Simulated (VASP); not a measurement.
# Zn3S5 (P3m1) in VASP: relaxation of cell and atoms with PBE

Aim: the relaxation of cell and atoms of Zn3S5 with PBE.

Program: VASP 6.6.1. These are calculated values, not measurements. Logs are shortened: lines on timing, memory, paths and dates and some standing lists are left out, and cuts for length are marked.

### Step 1. The cell of the first run

Symmetry: P3m1, No. 156, trigonal system. The conventional cell has a = 3.931 Å, b = 3.931 Å, c = 13.350 Å, α = 90.00°, β = 90.00°, γ = 120.00°. Zn (site symmetry 3m) has 4 S at 2.37 to 2.40 Å within 3.1 Å. Within 3.1 Å of Zn (site symmetry 3m) lie 4 S at 2.35 to 2.38 Å. Within 3.1 Å of Zn (site symmetry 3m) lie 4 S at 2.32 to 2.38 Å. Within 3.1 Å of S (site symmetry 3m) lie 4 Zn at 2.37 to 2.38 Å. S (site symmetry 3m) has 1 S at 2.08 Å and 1 Zn at 2.32 Å within 2.8 Å. Within 2.8 Å of S (site symmetry 3m) lie 1 S at 2.08 Å and 3 Zn at 2.40 Å. S (site symmetry 3m) has 1 S at 2.06 Å and 1 Zn at 2.35 Å within 2.7 Å. Within 2.7 Å of S (site symmetry 3m) lie 1 S at 2.06 Å and 3 Zn at 2.38 Å.

### Step 2. Relaxation of cell and atoms, PBE

Input file INCAR:

```
SYSTEM = Zn3S5
ALGO     = Fast           ! electronic algorithm
EDIFF    = 1E-7           ! SCF threshold, eV
EDIFFG   = -0.01          ! ionic threshold
ENCUT    = 600            ! plane-wave cutoff, eV
GGA      = PE             ! functional
IBRION   = 2              ! ionic algorithm
ISIF     = 3              ! what is computed and relaxed
ISMEAR   = 0              ! smearing method
LASPH    = .True.         ! aspherical terms in the spheres
LCHARG   = .False.        ! write CHGCAR
LREAL    = .False.        ! projectors in reciprocal space
LWAVE    = .False.        ! write WAVECAR
NELM     = 100            ! most SCF steps
NSW      = 100            ! ionic steps
PREC     = Accurate       ! precision mode
SIGMA    = 0.1            ! smearing width, eV
```

Input file KPOINTS:

```
k-points
0
Gamma
  12 12 4
  0 0 0
```

Input file POSCAR:

```
Zn3S5
1.0
    3.9309620159      0.0000000000      0.0000000000
   -1.9654810080      3.4043129671      0.0000000000
    0.0000000000      0.0000000000     13.3499500803
Zn S
3 5
Direct
    0.0000000000      0.0000000000      0.9989482879
    0.3333333333      0.6666666667      0.2289967050
    0.6666666667      0.3333333333      0.6118441552
    0.0000000000      0.0000000000      0.1763149540
    0.6666666667      0.3333333333      0.7855698592
    0.6666666667      0.3333333333      0.9414869893
    0.3333333333      0.6666666667      0.4048350762
    0.3333333333      0.6666666667      0.5590039732
```

Potentials or basis: VASP PAW PBE potentials, release 64 (Zn, S).

The run is started by

```sh
$ cat potpaw_PBE.64/Zn/POTCAR potpaw_PBE.64/S/POTCAR > POTCAR
$ mpirun -np 1 vasp_std > vasp.out
```

OUTCAR:

```text
SYSTEM = Zn3S5
   EDIFF = 1E-7
   EDIFFG = -0.01
   ENCUT = 600
   GGA = PE
   IBRION = 2
   ISIF = 3
   ISMEAR = 0
   LASPH = .True.
   LREAL = .False.
   NELM = 100
   NSW = 100
   PREC = Accurate

 ion  position               nearest neighbor table
   1  0.000  0.000  0.999-   4 2.37   6 2.40   6 2.40   6 2.40
   2  0.333  0.667  0.229-   7 2.35   4 2.38   4 2.38   4 2.38
   3  0.667  0.333  0.612-   5 2.32   8 2.38   8 2.38   8 2.38
   4  0.000  0.000  0.176-   1 2.37   2 2.38   2 2.38   2 2.38
   5  0.667  0.333  0.786-   6 2.08   3 2.32
   6  0.667  0.333  0.941-   5 2.08   1 2.40   1 2.40   1 2.40
   7  0.333  0.667  0.405-   8 2.06   2 2.35
   8  0.333  0.667  0.559-   7 2.06   3 2.38   3 2.38   3 2.38

  LATTYP: Found a hexagonal cell.
 ALAT       =     3.9309620159
 C/A-ratio  =     3.3961025383

  Lattice vectors:

 A1 = (   3.9309620159,   0.0000000000,   0.0000000000)
 A2 = (  -1.9654810080,   3.4043129671,   0.0000000000)
 A3 = (   0.0000000000,   0.0000000000,  13.3499500803)

Analysis of symmetry for initial positions (statically):
=====================================================================
 Subroutine PRICEL returns:
 Original cell was already a primitive cell.

 Routine SETGRP: Setting up the symmetry group for a
 hexagonal supercell.

 Subroutine GETGRP returns: Found  6 space group operations
 (whereof  6 operations were pure point group operations)
 out of a pool of 24 trial point group operations.

The static configuration has the point symmetry C_3v.

Analysis of symmetry for dynamics (positions and initial velocities):
=====================================================================
 Subroutine PRICEL returns:
 Original cell was already a primitive cell.

 Routine SETGRP: Setting up the symmetry group for a
 hexagonal supercell.

 Subroutine GETGRP returns: Found  6 space group operations
 (whereof  6 operations were pure point group operations)
 out of a pool of 24 trial point group operations.

The dynamic configuration has the point symmetry C_3v.

 Subroutine INISYM returns: Found  6 space group operations
 (whereof  6 operations are pure point group operations),
 and found     1 'primitive' translations

----------------------------------------------------------------------------------------

                                     Primitive cell

[... 123 lines left out ...]
  volume/ion in A,a.u.               =      22.33       150.70
  Fermi-wavevector in a.u.,A,eV,Ry     =   1.174682  2.219826 18.774363  1.379877
  Thomas-Fermi vector in A             =   2.311075
   LORBIT       =      0    0 simple, 1 ext, 2 COOP (PROOUT), +10 PAW based schemes
   GGA     = PE    functional components
   LHFCALC =     F    Hartree Fock is set to
   AEXX    =    0.0000 exact exchange contribution
   IVDW    =     0    specifies the selected vdW correction
   LEPSILON=     F    determine dielectric tensor
   LRPA    =     F    only Hartree local field effects (RPA)
 conjugate gradient relaxation of ions
 non-spin polarized calculation
 RMM-DIIS sequential band-by-band and
 Gauss-broadening in eV      SIGMA  =   0.10
  energy-cutoff  :      600.00
  volume of cell :      178.65
 maximum number of plane-waves:      5994
   NGX = 15   NGY = 15   NGZ = 53

--------------------------------------- Ionic step        1  -------------------------------------------

 number of electron      66.0000000 magnetization

 Free energy of the ion-electron system (eV)
  ---------------------------------------------------
  ext. energy  EPLUGINS =         0.00000000
  ---------------------------------------------------
  free energy    TOTEN  =       -24.99257869 eV

  energy without entropy =      -24.98030323  energy(sigma->0) =      -24.98644096

------------------------ aborting loop because EDIFF is reached ----------------------------------------

  FORCE on cell =-STRESS in cart. coord.  units (eV):
  Direction    XX          YY          ZZ          XY          YZ          ZX
  --------------------------------------------------------------------------------------
  -------------------------------------------------------------------------------------
  Total        0.1357878      0.1357878     -0.9008120     -0.0000000     -0.0000000      0.0000000
  in kB        1.2177650      1.2177650     -8.0786127     -0.0000000     -0.0000000      0.0000000
  external PRESSURE =      -1.8810275 kB  Pullay stress =       0.0000000 kB
[... 107 lines left out ...]
  FREE ENERGIE OF THE ION-ELECTRON SYSTEM (eV)
  ---------------------------------------------------
  free  energy   TOTEN  =       -24.9965871536 eV

  energy  without entropy=      -24.9856649269  energy(sigma->0) =      -24.99112604

[... ionic steps 4 to 10 ...]

--------------------------------------- Ionic step       11  -------------------------------------------

 number of electron      66.0000002 magnetization

------------------------ aborting loop because EDIFF is reached ----------------------------------------
[... 79 lines left out ...]
--------------------------------------- Ionic step       13  -------------------------------------------

 number of electron      66.0000002 magnetization

 Free energy of the ion-electron system (eV)
  ---------------------------------------------------
  ext. energy  EPLUGINS =         0.00000000
  ---------------------------------------------------
  free energy    TOTEN  =       -24.99716983 eV

  energy without entropy =      -24.98653251  energy(sigma->0) =      -24.99185117

 E-fermi :   2.9884     XC(G=0):  -8.9940

 val. band max:        2.9847276833   @ k =   0.0833   0.0000   0.2500
 cond. band min:       2.9939991415   @ k =   0.0833   0.0000   0.5000
 fundamental gap:      0.0092714582
 Fermi energy:         2.9884280179

 k-point     1 :       0.0000    0.0000    0.0000
  band No.  band energies     occupation
      1     -13.0721      2.00000
      2     -12.8948      2.00000
      3     -11.4842      2.00000
      4      -9.0442      2.00000
      5      -8.7202      2.00000
      6      -5.2745      2.00000
[... 997 lines left out ...]
     38       5.5698      0.00000
     39       7.0718      0.00000

 [... further k-points ...]

------------------------ aborting loop because EDIFF is reached ----------------------------------------

  FORCE on cell =-STRESS in cart. coord.  units (eV):
  Direction    XX          YY          ZZ          XY          YZ          ZX
  --------------------------------------------------------------------------------------
  -------------------------------------------------------------------------------------
  Total        0.0084858      0.0084858      0.0118397     -0.0000000     -0.0000000     -0.0000000
  in kB        0.0760859      0.0760859      0.1061576     -0.0000000     -0.0000000     -0.0000000
  external PRESSURE =       0.0861098 kB  Pullay stress =       0.0000000 kB
[... 23 lines left out ...]
  FREE ENERGIE OF THE ION-ELECTRON SYSTEM (eV)
  ---------------------------------------------------
  free  energy   TOTEN  =       -24.9971698273 eV

  energy  without entropy=      -24.9865325056  energy(sigma->0) =      -24.99185117

 reached required accuracy - stopping structural energy minimisation
```

CONTCAR:

```text
Zn3S5
   1.00000000000000
     3.9373737110328251   -0.0000000000000941   -0.0000000000000000
    -1.9686868555665755    3.4098656579664879    0.0000000000000000
    -0.0000000000000000   -0.0000000000000000   13.3093592727007355
  Zn              S
     3     5
Direct
     1.0000000000000000    0.0000000000000000    0.9985005157574010
     0.3333333332999970    0.6666666667000030    0.2294100936635391
     0.6666666667000030    0.3333333332999970    0.6114346258936646
     0.0000000000000000    0.0000000000000000    0.1766548848703029
     0.6666666667000030    0.3333333332999970    0.7857980398258415
     0.6666666667000030    0.3333333332999970    0.9406335729843003
     0.3333333332999970    0.6666666667000030    0.4056176679279901
     0.3333333332999970    0.6666666667000030    0.5589505990769685

  0.00000000E+00  0.00000000E+00  0.00000000E+00
  0.00000000E+00  0.00000000E+00  0.00000000E+00
  0.00000000E+00  0.00000000E+00  0.00000000E+00
  0.00000000E+00  0.00000000E+00  0.00000000E+00
  0.00000000E+00  0.00000000E+00  0.00000000E+00
  0.00000000E+00  0.00000000E+00  0.00000000E+00
  0.00000000E+00  0.00000000E+00  0.00000000E+00
  0.00000000E+00  0.00000000E+00  0.00000000E+00
```

It took 1.6 h on 1 thread of Oxide Virtual Turin-like, shared host; peak memory 0.62 GiB.

What came out:

| Item | Value |
| --- | --- |
| Free energy | -24.9972 eV |
| Relaxed volume | 22.34 Å³/atom |
| Relaxed cell | a = 3.937 Å, b = 3.937 Å, c = 13.309 Å, α = 90.00°, β = 90.00°, γ = 120.00° |
| Space group after relaxing (to 0.1 Å) | P3m1 (No. 156) |
| Energy gained by relaxing | 0.6 meV/atom |
| Ionic steps | 13 |
| Pressure after relaxing | 0.0 GPa |
| Largest force after relaxing | 0.003 eV/Å |
| Band gap on the k mesh | zero (bands 33 and 34 overlap by 0.10 eV) |

Forces on the atoms (eV/Å):
```
Zn   0.000  0.000  0.002
Zn   0.000  0.000  0.000
Zn   0.000  0.000  0.000
S    0.000  0.000 -0.003
S    0.000  0.000  0.001
S    0.000  0.000 -0.003
S    0.000  0.000  0.003
S    0.000  0.000 -0.001
```

Step by step:
```tsv
step	energy change (eV)	largest force (eV/Å)	pressure (GPa)	volume (Å³)
1	0.0000	0.2226	-0.19	178.65
2	-0.0018	0.2130	0.35	177.97
3	-0.0040	0.0461	0.11	178.26
4	-0.0044	0.0219	0.03	178.59
5	-0.0044	0.0328	0.00	178.69
6	-0.0045	0.0162	-0.02	178.76
7	-0.0045	0.0183	-0.03	178.81
8	-0.0045	0.0158	0.00	178.71
9	-0.0046	0.0136	0.02	178.62
10	-0.0046	0.0133	0.04	178.60
11	-0.0046	0.0126	0.02	178.62
12	-0.0046	0.0130	0.02	178.63
13	-0.0046	0.0031	0.01	178.69
```

Final structure:
```xyz
8
Lattice="3.9374 0.0000 0.0000 -1.9687 3.4099 0.0000 0.0000 0.0000 13.3094" Properties=species:S:1:pos:R:3 pbc="T T T"
Zn    3.9374    0.0000   13.2894
Zn    0.0000    2.2732    3.0533
Zn    1.9687    1.1366    8.1378
S     0.0000    0.0000    2.3512
S     1.9687    1.1366   10.4585
S     1.9687    1.1366   12.5192
S     0.0000    2.2732    5.3985
S     0.0000    2.2732    7.4393
```

Levels at points of the mesh, in eV from the Fermi level:
```tsv
k point	band 31	band 32	band 33	band 34	band 35	band 36
(0.00, 0.00, 0.00)	-0.29	-0.29	0.07	0.07	0.62	0.78
(0.50, 0.00, 0.00)	-1.83	-0.77	-0.41	0.64	0.82	1.82
(0.00, 0.00, 0.50)	-0.24	-0.04	-0.03	0.02	0.02	0.81
(0.50, 0.00, 0.50)	-1.95	-0.84	-0.34	0.13	1.36	1.79
```

Caveat: semilocal functionals underestimate gaps, and a narrow one can read as zero.
